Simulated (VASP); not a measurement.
# KF (P6_3/mmc) in VASP: settings compared, part 2 of 2

VASP 6.6.1. Earlier steps stand in the parts before.

## 3. Single point, HSE06

This run uses another cell than the first one, of 22.96 Å³/atom.

File POSCAR:

```
KF
1.0
    4.4847157551      0.0000000000      0.0000000000
   -2.2423578776      3.8838777727      0.0000000000
    0.0000000000      0.0000000000      5.2716950010
K F
2 2
Direct
    0.3333333333      0.6666666667      0.2500000000
    0.6666666667      0.3333333333      0.7500000000
    0.6666666667      0.3333333333      0.2500000000
    0.3333333333      0.6666666667      0.7500000000
```

File INCAR.step1:

```
PREC = Accurate ; ENCUT = 520
EDIFF = 1E-5 ; ISMEAR = 0
SIGMA = 0.01 ; LREAL = F
LASPH = T ; NELM = 100
ALGO = Normal ; ISIF = 2
LWAVE = T ; LCHARG = F
NBANDS = 24 ; GGA = PE
KPAR = 4
```

File INCAR.step2:

```
PREC = Accurate ; ENCUT = 520
EDIFF = 1E-6 ; ISMEAR = 0
SIGMA = 0.01 ; LREAL = F
LASPH = T ; NELM = 100
ALGO = Normal ; ISIF = 2
LWAVE = F ; LCHARG = F
GGA = PE ; LHFCALC = T
HFSCREEN = 0.2079 ; PRECFOCK = Normal
NBANDS = 24 ; ISTART = 1
KPAR = 4
```

File KPOINTS:

```
Automatic mesh
0
Gamma
  6 6 4
```

Potentials or basis: VASP PAW PBE potentials, release 64 (K_sv, F).

Started as:

```
cat potpaw_PBE.64/K_sv/POTCAR potpaw_PBE.64/F/POTCAR > POTCAR
cp INCAR.step1 INCAR
mpirun -np 4 vasp_std > vasp.out
cp INCAR.step2 INCAR
mpirun -np 4 vasp_std > vasp.out
```

OUTCAR:

```text
PREC = Accurate
   ENCUT = 520
   EDIFF = 1E-6
   ISMEAR = 0
   LREAL = F
   LASPH = T
   NELM = 100
   ISIF = 2
   GGA = PE
   LHFCALC = T
   HFSCREEN = 0.2079
   PRECFOCK = Normal
   ISTART = 1

 ion  position               nearest neighbor table
   1  0.333  0.667  0.250-   3 2.59   3 2.59   3 2.59   4 2.64   4 2.64   2 3.69   2 3.69   2 3.69
                             2 3.69   2 3.69   2 3.69
   2  0.667  0.333  0.750-   4 2.59   4 2.59   4 2.59   3 2.64   3 2.64   1 3.69   1 3.69   1 3.69
                             1 3.69   1 3.69   1 3.69
   3  0.667  0.333  0.250-   1 2.59   1 2.59   1 2.59   2 2.64   2 2.64
   4  0.333  0.667  0.750-   2 2.59   2 2.59   2 2.59   1 2.64   1 2.64

  LATTYP: Found a hexagonal cell.
 ALAT       =     4.4847157551
 C/A-ratio  =     1.1754802955

  Lattice vectors:

 A1 = (   4.4847157551,   0.0000000000,   0.0000000000)
[... 181 lines left out ...]
  ---------------------------------------------------
  ext. energy  EPLUGINS =         0.00000000
  ---------------------------------------------------
  free energy    TOTEN  =       -19.76728328 eV

  energy without entropy =      -19.76728328  energy(sigma->0) =      -19.76728328

 E-fermi :  -4.7565     XC(G=0):  -6.1443

 val. band max:       -4.8873117306   @ k =   0.0000   0.0000   0.0000
 cond. band min:       2.3694632706   @ k =   0.0000   0.0000   0.0000
 fundamental gap:      7.2567750012
 Fermi energy:        -4.7564926140

 k-point     1 :       0.0000    0.0000    0.0000
  band No.  band energies     occupation
      1     -32.5893      2.00000
      2     -32.4686      2.00000
      3     -25.1208      2.00000
      4     -25.0937      2.00000
      5     -15.0312      2.00000
      6     -14.7948      2.00000
[... 556 lines left out ...]
     23       9.0156      0.00000
     24       9.0156      0.00000

------------------------ aborting loop because EDIFF is reached ----------------------------------------

  FORCE on cell =-STRESS in cart. coord.  units (eV):
  Direction    XX          YY          ZZ          XY          YZ          ZX
  --------------------------------------------------------------------------------------
  -------------------------------------------------------------------------------------
  Total        0.3578479      0.3578479      0.5091329     -0.0000000      0.0000000      0.0000000
  in kB        6.2439344      6.2439344      8.8836414     -0.0000000      0.0000000      0.0000000
  external PRESSURE =       7.1238367 kB  Pullay stress =       0.0000000 kB

 VOLUME and BASIS-vectors are now :
 -----------------------------------------------------------------------------
  energy-cutoff  :      520.00
  volume of cell :       91.82
      direct lattice vectors                 reciprocal lattice vectors
     4.484715755  0.000000000  0.000000000     0.222979572  0.128737316  0.000000000
    -2.242357878  3.883877773  0.000000000     0.000000000  0.257474632  0.000000000
     0.000000000  0.000000000  5.271695001     0.000000000  0.000000000  0.189692310

 POSITION                                       TOTAL-FORCE (eV/Angst)
 -----------------------------------------------------------------------------------
     -0.00000      2.58925      1.31792        -0.000000      0.000000     -0.000000
      2.24236      1.29463      3.95377         0.000000     -0.000000      0.000000
      2.24236      1.29463      1.31792         0.000000     -0.000000      0.000000
     -0.00000      2.58925      3.95377        -0.000000      0.000000     -0.000000
 -----------------------------------------------------------------------------------
    total drift:                                0.000001     -0.000001     -0.000000

  FREE ENERGIE OF THE ION-ELECTRON SYSTEM (eV)
  ---------------------------------------------------
  free  energy   TOTEN  =       -19.7672832763 eV

  energy  without entropy=      -19.7672832763  energy(sigma->0) =      -19.76728328
```

OSZICAR.step1:

```text
N       E                     dE             d eps       ncg     rms          rms(c)
DAV:   1     0.265708072041E+03    0.26571E+03   -0.16105E+04  1008   0.123E+03
DAV:   2    -0.106645307559E+01   -0.26677E+03   -0.25069E+03  1296   0.358E+02
DAV:   3    -0.181485457073E+02   -0.17082E+02   -0.16984E+02  1440   0.807E+01
DAV:   4    -0.194259778588E+02   -0.12774E+01   -0.12766E+01  1672   0.138E+01
DAV:   5    -0.194345620937E+02   -0.85842E-02   -0.85841E-02  1328   0.134E+00    0.942E+00
DAV:   6    -0.165162978562E+02    0.29183E+01   -0.10219E+01  1184   0.194E+01    0.539E+00
DAV:   7    -0.164412805265E+02    0.75017E-01   -0.48847E-01  1376   0.374E+00    0.350E+00
DAV:   8    -0.164235775683E+02    0.17703E-01   -0.18122E-01  1176   0.340E+00    0.614E-01
DAV:   9    -0.164273206709E+02   -0.37431E-02   -0.33603E-02  1224   0.984E-01    0.208E-01
DAV:  10    -0.164345128133E+02   -0.71921E-02   -0.78805E-03  1048   0.575E-01    0.136E-01
DAV:  11    -0.164344411154E+02    0.71698E-04   -0.31251E-04  1312   0.117E-01    0.815E-02
DAV:  12    -0.164344218882E+02    0.19227E-04   -0.51333E-04  1080   0.133E-01    0.161E-02
DAV:  13    -0.164344239583E+02   -0.20701E-05   -0.58720E-05  1384   0.367E-02
   1 F= -.16434424E+02 E0= -.16434424E+02  d E =-.497692E-38
```

Run time: 34 min. Hardware: 4 MPI ranks of Intel Xeon 6975P-C (Granite Rapids), shared host; peak memory 0.37 GiB.

What came out:

```
Free energy            : -19.7673 eV
Pressure               : 0.7 GPa
Band gap on the k mesh : 7.26 eV
```

Caveat: the PAW data sets were made with another functional, which shifts forces and pressure a little. A k mesh can miss the band edges.

## 4. Single point, PBE0

This run uses another cell than the first one, of 22.96 Å³/atom.

POSCAR is that of step 3.

File INCAR.step1:

```
SYSTEM = KF
  ALGO = Normal
  EDIFF = 1E-5
  ENCUT = 520
  GGA = PE
  ISIF = 2
  ISMEAR = 0
  KPAR = 4
  LASPH = .TRUE.
  LREAL = .FALSE.
  LWAVE = .TRUE.
  NBANDS = 24
  NELM = 80
  PREC = Accurate
  SIGMA = 0.01
```

File INCAR.step2:

```
SYSTEM = KF
  AEXX = 0.25
  ALGO = Normal
  EDIFF = 1E-7
  ENCUT = 520
  GGA = PE
  ISIF = 2
  ISMEAR = 0
  ISTART = 1
  KPAR = 4
  LASPH = .TRUE.
  LCHARG = .TRUE.
  LHFCALC = .TRUE.
  LREAL = .FALSE.
  LVHAR = .TRUE.
  LWAVE = .FALSE.
  NBANDS = 24
  NELM = 80
  PREC = Accurate
  PRECFOCK = Normal
  SIGMA = 0.01
```

File KPOINTS:

```
k-points
0
G
  6 6 4
  0 0 0
```

Started as:

```
cat potpaw_PBE.64/K_sv/POTCAR potpaw_PBE.64/F/POTCAR > POTCAR
cp INCAR.step1 INCAR
mpirun -np 4 vasp_std > vasp.out
cp INCAR.step2 INCAR
mpirun -np 4 vasp_std > vasp.out
```

Wall time 39 min (4 MPI ranks of Intel Xeon 6975P-C (Granite Rapids), shared host); peak memory 0.28 GiB.

The run converged. Its results:

- Free energy: -20.8068 eV
- Pressure: 0.7 GPa
- Band gap on the k mesh: 8.03 eV

Stress tensor (GPa, compression positive):
```
0.57 0.00 0.00
0.00 0.57 0.00
0.00 0.00 0.83
```

Levels at points of the mesh, in eV from the valence-band top:
```tsv
k point	band 14	band 15	band 16	band 17	band 18	band 19
(0.00, 0.00, 0.00)	-0.30	-0.15	0.00	8.03	12.82	13.62
(0.50, 0.00, 0.00)	-0.13	-0.11	-0.08	9.98	11.72	12.02
(0.00, 0.00, 0.50)	-0.33	-0.33	-0.33	9.68	9.68	14.05
(0.50, 0.00, 0.50)	-0.31	-0.17	-0.17	10.74	10.74	13.62
```

Caveat: the PAW data sets were made with another functional, which shifts forces and pressure a little. A k mesh can miss the band edges.

## 5. The runs side by side

```csv
task,level,cell,cutoff (eV),smearing,grid for exact exchange (PRECFOCK),share of exact exchange,screening parameter,gap on the mesh (eV),pressure (GPa)
relaxation of cell and atoms,r2SCAN,"relaxed from a = 4.546, b = 4.546, c = 5.376 Å, angles 90.0, 90.0, 120.0°, 4 atoms",600,fermi-dirac 0.02 eV,-,-,-,5.96,0.0
single point,HSE06,"a = 4.485, b = 4.485, c = 5.272 Å, angles 90.0, 90.0, 120.0°, 4 atoms",520,gaussian 0.01 eV,Normal,0.25,0.2079 1/Å,7.26,0.7
single point,PBE0,"a = 4.485, b = 4.485, c = 5.272 Å, angles 90.0, 90.0, 120.0°, 4 atoms",520,gaussian 0.01 eV,Normal,0.25,-,8.03,0.7
```

Alike in all rows: potentials or basis VASP PAW PBE potentials, release 64 (K_sv, F); no spin polarisation; k mesh 6 × 6 × 4.

Caveats: the PAW data sets were made with another functional, which shifts forces and pressure a little.

Total energies depend on the potentials used, so only differences within one code and one set of settings carry meaning.
